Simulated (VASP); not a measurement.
# Al (Fm-3m) in VASP: further runs

The runs below take Al through relaxation of volume and atoms at fixed shape, single point, with LDA.

All numbers are computed with VASP 6.6.1; they aren't measurements. Logs are shortened: lines on timing, memory, paths and dates and some standing lists are left out, and cuts for length are marked.

## (1) The cell of the first run

Symmetry: Fm-3m, No. 225, cubic system. Conventional cell: a = 4.050 Å, b = 4.050 Å, c = 4.050 Å, α = 90.00°, β = 90.00°, γ = 90.00°. Within 3.8 Å of Al (site symmetry m-3m) lie 12 Al at 2.86 Å.

## (2) Relaxation of volume and atoms at fixed shape, LDA

File INCAR:

```
PREC = Accurate
ENCUT = 500
EDIFF = 1E-7
ISMEAR = 1
SIGMA = 0.1
LREAL = F
LASPH = T
NELM = 120
ALGO = Normal
ISIF = 8
LWAVE = F
LCHARG = F
IBRION = 2
NSW = 80
EDIFFG = -0.01
GGA_COMPAT = F
NELMIN = 4
```

File KPOINTS:

```
Automatic mesh
0
Gamma
  17 17 17
```

File POSCAR:

```
Al
1.0
    0.0000000000      2.0248050000      2.0248050000
    2.0248050000      0.0000000000      2.0248050000
    2.0248050000      2.0248050000      0.0000000000
Al
1
Direct
    0.0000000000      0.0000000000      0.0000000000
```

Potentials or basis: VASP PAW LDA potentials, release 64 (Al).

Run with:

```sh
$ cat potpaw_LDA.64/Al/POTCAR > POTCAR
$ mpirun -np 1 vasp_std > vasp.out
```

OUTCAR:

```text
PREC = Accurate
   ENCUT = 500
   EDIFF = 1E-7
   ISMEAR = 1
   LREAL = F
   LASPH = T
   NELM = 120
   ISIF = 8
   IBRION = 2
   NSW = 80
   EDIFFG = -0.01
   NELMIN = 4

 ion  position               nearest neighbor table
   1  0.000  0.000  0.000-

  LATTYP: Found a face centered cubic cell.
 ALAT       =     4.0496100000

  Lattice vectors:

 A1 = (   0.0000000000,   2.0248050000,   2.0248050000)
 A2 = (   2.0248050000,   0.0000000000,   2.0248050000)
 A3 = (   2.0248050000,   2.0248050000,   0.0000000000)

Analysis of symmetry for initial positions (statically):
=====================================================================
 Subroutine PRICEL returns:
 Original cell was already a primitive cell.

 Routine SETGRP: Setting up the symmetry group for a
 face centered cubic supercell.

 Subroutine GETGRP returns: Found 48 space group operations
 (whereof 48 operations were pure point group operations)
 out of a pool of 48 trial point group operations.

The static configuration has the point symmetry O_h .

Analysis of symmetry for dynamics (positions and initial velocities):
=====================================================================
 Subroutine PRICEL returns:
 Original cell was already a primitive cell.

 Routine SETGRP: Setting up the symmetry group for a
 face centered cubic supercell.

 Subroutine GETGRP returns: Found 48 space group operations
 (whereof 48 operations were pure point group operations)
 out of a pool of 48 trial point group operations.

The dynamic configuration has the point symmetry O_h .

 Subroutine INISYM returns: Found 48 space group operations
 (whereof 48 operations are pure point group operations),
 and found     1 'primitive' translations

----------------------------------------------------------------------------------------

                                     Primitive cell

  volume of cell :      16.6027

  direct lattice vectors                    reciprocal lattice vectors
     0.000000000  2.024805000  2.024805000    -0.246937359  0.246937359  0.246937359
     2.024805000  0.000000000  2.024805000     0.246937359 -0.246937359  0.246937359
     2.024805000  2.024805000  0.000000000     0.246937359  0.246937359 -0.246937359

  length of vectors
     2.863506692  2.863506692  2.863506692     0.427708053  0.427708053  0.427708053

  position of ions in fractional coordinates (direct lattice)
     0.000000000  0.000000000  0.000000000

  ion indices of the primitive-cell ions
   primitive index   ion index
                 1           1

----------------------------------------------------------------------------------------

 KPOINTS: Automatic mesh

Automatic generation of k-mesh.
 Grid dimensions read from file:
 generate k-points for:   17   17   17

 Generating k-lattice:

  Cartesian coordinates                     Fractional coordinates (reciprocal lattice)
    -0.014525727  0.014525727  0.014525727     0.058823529  0.000000000  0.000000000
     0.014525727 -0.014525727  0.014525727     0.000000000  0.058823529  0.000000000
     0.014525727  0.014525727 -0.014525727     0.000000000  0.000000000  0.058823529

  Length of vectors
     0.025159297  0.025159297  0.025159297

  Shift w.r.t. Gamma in fractional coordinates (k-lattice)
     0.000000000  0.000000000  0.000000000

 Subroutine IBZKPT returns following result:
 ===========================================

 Found    165 irreducible k-points:

 Following reciprocal coordinates:
            Coordinates               Weight
  0.000000  0.000000  0.000000      1.000000
  0.058824  0.000000  0.000000      8.000000
  0.117647  0.000000  0.000000      8.000000
  0.176471  0.000000  0.000000      8.000000
  0.235294  0.000000  0.000000      8.000000
  0.294118  0.000000  0.000000      8.000000
[... 16 lines left out ...]
 -0.176471  0.058824  0.000000     24.000000
 -0.117647  0.058824  0.000000     24.000000
 [... further k-points ...]
   k-points           NKPTS =    165   k-points in BZ     NKDIM =    165   number of bands    NBANDS=      5
   number of dos      NEDOS =    301   number of ions     NIONS =      1
   total plane-waves  NPLWV =  13824
   dimension x,y,z NGX =    24 NGY =   24 NGZ =   24
   dimension x,y,z NGXF=    48 NGYF=   48 NGZF=   48
   ions per type =               1
   NGX,Y,Z   is equivalent  to a cutoff of  13.93, 13.93, 13.93 a.u.
   NGXF,Y,Z  is equivalent  to a cutoff of  27.87, 27.87, 27.87 a.u.
 SYSTEM =  unknown system
   PREC   = accura    normal or accurate (medium, high low for compatibility)
   ISTART =      0    job   : 0-new  1-cont  2-samecut
   ICHARG =      2    charge: 1-file 2-atom 10-const
   ISPIN  =      1    spin polarized calculation?
   LNONCOLLINEAR =      F non collinear calculations
   LSORBIT =      F    spin-orbit coupling
   LASPH  =      T    aspherical Exc in radial PAW
   ENCUT  =  500.0 eV  36.75 Ry    6.06 a.u.   5.22  5.22  5.22*2*pi/ulx,y,z
   NELM   =    120;   NELMIN=  4; NELMDL= -5     # of ELM steps
   EDIFF  = 0.1E-06   stopping-criterion for ELM
   LREAL  =      F    real-space projection
   EDIFFG = -.1E-01   stopping-criterion for IOM
   NSW    =     80    number of steps for IOM
   IBRION =      2    ionic relax: 0-MD 1-quasi-New 2-CG
   NFREE  =      1    steps in history (QN), initial steepest desc. (CG)
   ISIF   =      8    stress and relaxation
   ISYM   =      2    0-nonsym 1-usesym 2-fastsym
   POTIM  = 0.5000    time-step for ionic-motion
   TEBEG  =    0.0;   TEEND  =   0.0 temperature during run
   PSTRESS=    0.0 pullay stress
   NELECT =       3.0000    total number of electrons
   NUPDOWN=      -1.0000    fix difference up-down
   EMIN   =  10.00;   EMAX   =-10.00  energy-range for DOS
   EFERMI =   0.00;   METHOD = LEGACY
   ISMEAR =     1;   SIGMA  =   0.10  broadening in eV -4-tet -1-fermi 0-gaus
   EFERMI_NEDOS =   21; number of points for ismear=-14 and -15
   IALGO  =     38    algorithm
   IMIX   =      4    mixing-type and parameters
     AMIX     =   0.40;   BMIX     =  1.00
     AMIX_MAG =   1.60;   BMIX_MAG =  1.00
  volume/ion in A,a.u.               =      16.60       112.04
  Fermi-wavevector in a.u.,A,eV,Ry     =   0.925526  1.748991 11.654733  0.856599
  Thomas-Fermi vector in A             =   2.051390
   LORBIT       =      0    0 simple, 1 ext, 2 COOP (PROOUT), +10 PAW based schemes
   GGA     = CA    functional components
   LHFCALC =     F    Hartree Fock is set to
   AEXX    =    0.0000 exact exchange contribution
   IVDW    =     0    specifies the selected vdW correction
   LEPSILON=     F    determine dielectric tensor
   LRPA    =     F    only Hartree local field effects (RPA)
 conjugate gradient relaxation of ions
 non-spin polarized calculation
 Methfessel and Paxton  Order N= 1 SIGMA  =   0.10
  energy-cutoff  :      500.00
  volume of cell :       16.60
 maximum number of plane-waves:       440
 NGX is ok and might be reduce to    24

--------------------------------------- Ionic step        1  -------------------------------------------

 number of electron       3.0000000 magnetization

 Free energy of the ion-electron system (eV)
  ---------------------------------------------------
  ext. energy  EPLUGINS =         0.00000000
  ---------------------------------------------------
  free energy    TOTEN  =        -4.18418933 eV

  energy without entropy =       -4.18368790  energy(sigma->0) =       -4.18402218

------------------------ aborting loop because EDIFF is reached ----------------------------------------

  FORCE on cell =-STRESS in cart. coord.  units (eV):
  Direction    XX          YY          ZZ          XY          YZ          ZX
  --------------------------------------------------------------------------------------
  -------------------------------------------------------------------------------------
  Total       -0.3810367     -0.3810367     -0.3810367      0.0000000      0.0000000      0.0000000
  in kB      -36.7703520    -36.7703520    -36.7703520      0.0000000      0.0000000      0.0000000
  external PRESSURE =     -36.7703520 kB  Pullay stress =       0.0000000 kB
[... 55 lines left out ...]
  energy  without entropy=       -4.1930146185  energy(sigma->0) =       -4.19339873

--------------------------------------- Ionic step        3  -------------------------------------------

 number of electron       3.0000000 magnetization

 Free energy of the ion-electron system (eV)
  ---------------------------------------------------
  ext. energy  EPLUGINS =         0.00000000
  ---------------------------------------------------
  free energy    TOTEN  =        -4.19376448 eV

  energy without entropy =       -4.19317275  energy(sigma->0) =       -4.19356724

 E-fermi :   8.2563     XC(G=0): -10.5037

 val. band max:        8.2549931689   @ k =  -0.4706   0.2941   0.1176
 cond. band min:       8.2904538044   @ k =   0.4706   0.4118   0.0000
 fundamental gap:      0.0354606355
 Fermi energy:         8.2562709097

 k-point     1 :       0.0000    0.0000    0.0000
  band No.  band energies     occupation
      1      -3.1545      2.00000
      2      21.0515      0.00000
      3      21.0515      0.00000
      4      21.0515      0.00000
      5      22.7062      0.00000

 k-point     2 :       0.0588    0.0000    0.0000
  band No.  band energies     occupation
      1      -3.0579      2.00000
      2      19.4213      0.00000
      3      20.7292      0.00000
      4      20.7292      0.00000
      5      23.1774      0.00000
[... 169 lines left out ...]
 k-point    24 :      -0.1176    0.0588    0.0000
  band No.  band energies     occupation
      1      -2.5441      2.00000
      2      16.2323      0.00000
      3      18.3200      0.00000
      4      21.2057      0.00000
      5      23.4223      0.00000

 [... further k-points ...]

------------------------ aborting loop because EDIFF is reached ----------------------------------------

  FORCE on cell =-STRESS in cart. coord.  units (eV):
  Direction    XX          YY          ZZ          XY          YZ          ZX
  --------------------------------------------------------------------------------------
  -------------------------------------------------------------------------------------
  Total        0.0003799      0.0003799      0.0003799      0.0000000      0.0000000      0.0000000
  in kB        0.0385065      0.0385065      0.0385065      0.0000000      0.0000000      0.0000000
  external PRESSURE =       0.0385065 kB  Pullay stress =       0.0000000 kB
[... 16 lines left out ...]
  FREE ENERGIE OF THE ION-ELECTRON SYSTEM (eV)
  ---------------------------------------------------
  free  energy   TOTEN  =        -4.1937644827 eV

  energy  without entropy=       -4.1931727467  energy(sigma->0) =       -4.19356724

 reached required accuracy - stopping structural energy minimisation
```

Run time: 13 s. Hardware: 1 thread of Intel Xeon (Emerald Rapids), shared host; peak memory 0.13 GiB.

Results:

* Free energy: -4.1938 eV
* Relaxed volume: 15.80 Å³/atom
* Relaxed cell: a = 2.817 Å, b = 2.817 Å, c = 2.817 Å, α = 60.00°, β = 60.00°, γ = 60.00°
* Space group after relaxing (to 0.1 Å): Fm-3m (No. 225)
* Energy gained by relaxing: 9.6 meV/atom
* Ionic steps: 3
* Pressure after relaxing: 0.0 GPa
* Band gap on the k mesh: zero (an odd number of electrons rules out a gap without spin polarisation)

Step by step:
```tsv
step	energy change (eV)	largest force (eV/Å)	pressure (GPa)	volume (Å³)
1	0.0000	0.0000	-3.68	16.60
2	-0.0094	0.0000	0.55	15.70
3	-0.0096	0.0000	0.00	15.80
```

Final structure:
```
Al
1.0
     0.00000    1.99184    1.99184
     1.99184    0.00000    1.99184
     1.99184    1.99184    0.00000
Al
1
Direct
  0.00000 0.00000 0.00000
```

Levels at points of the mesh, in eV from the Fermi level:
| k point | band 1 | band 2 | band 3 | band 4 | band 5 |
| --- | --- | --- | --- | --- | --- |
| (0.00, 0.00, 0.00) | -11.41 | 12.80 | 12.80 | 12.80 | 14.45 |

LDA usually gives volumes a few per cent too small. Zero-point motion and thermal expansion aren't in these numbers.

## (3) Single point, LDA

This run uses another cell than the first one, of 15.80 Å³/atom.

File INCAR:

```
PREC = Accurate
ENCUT = 500
EDIFF = 1E-6
ISMEAR = 1
SIGMA = 0.1
LREAL = F
LASPH = T
NELM = 120
ALGO = Normal
ISIF = 2
LWAVE = F
LCHARG = T
LELF = T
LVHAR = T
NBANDS = 8
GGA_COMPAT = F
```

KPOINTS is that of step 2.

File POSCAR:

```
Al
1.0
    0.0000000000      1.9915367959      1.9915367959
    1.9915367959      0.0000000000      1.9915367959
    1.9915367959      1.9915367959      0.0000000000
Al
1
Direct
    0.0000000000      0.0000000000      0.0000000000
```

Potentials or basis: VASP PAW LDA potentials, release 64 (Al).

Run with:

```sh
$ cat potpaw_LDA.64/Al/POTCAR > POTCAR
$ mpirun -np 1 vasp_std > vasp.out
```

Wall time 15 s (1 thread of Intel Xeon 8481C, shared host); peak memory 0.13 GiB.

The run converged. Its results:

- Free energy: -4.1937 eV
- Pressure: 0.0 GPa
- Band gap on the k mesh: zero (an odd number of electrons rules out a gap without spin polarisation)

Levels at points of the mesh, in eV from the Fermi level:
| k point | band 1 | band 2 | band 3 | band 4 | band 5 |
| --- | --- | --- | --- | --- | --- |
| (0.00, 0.00, 0.00) | -11.41 | 12.80 | 12.80 | 12.80 | 14.46 |

The gap in the log of VASP goes by the Fermi energy; the results here count the filled bands.